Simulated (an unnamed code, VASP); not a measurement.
**CaSe in VASP and in the unnamed code**

```
Se Ca
1.0
     0.00000    2.99490    2.99490
     2.99490    0.00000    2.99490
     2.99490    2.99490    0.00000
Se Ca
1 1
Cartesian
  2.9949 2.9949 2.9949
  0.0000 0.0000 0.0000
```

Alike in both runs: task single point; functional PBE0; k mesh 6 × 6 × 6; occupations fermi-dirac, width 0.05 eV; no spin polarisation.

|  | VASP | unnamed code |
| --- | --- | --- |
| version | VASP 6.6.1 | unnamed code |
| potentials or method | VASP PAW PBE potentials, release 64 (Se, Ca_sv) | unnamed-code PAW |
| plane-wave cutoff (eV) | 520 | 420 |
| valence electrons in the cell | 16 | 26 |

```tsv
	VASP	unnamed code	unnamed code less VASP
gap on the k mesh at the Fermi level (eV)	3.77	3.74	-0.022
least direct gap on the mesh (eV)	4.74	4.73	-0.014
pressure (GPa)	-1.2	-1.2	-0.03
```

The functional is the same, so the differences come from potentials, cutoffs and numerics. VASP's potentials hold 16 valence electrons a cell and the unnamed code's 26, so a difference there can come from the potentials and not from the codes.

How long it took:

- unnamed code: 24 s of wall time on 1 NVIDIA H100 GPU, with 2 threads of an AMD EPYC 7R13 (Zen 3).

Each time is that of a single run on a host shared with other jobs, which can slow it. A time includes anything else that the run computed. The unnamed code was a development build. These times show the scale of the cost.
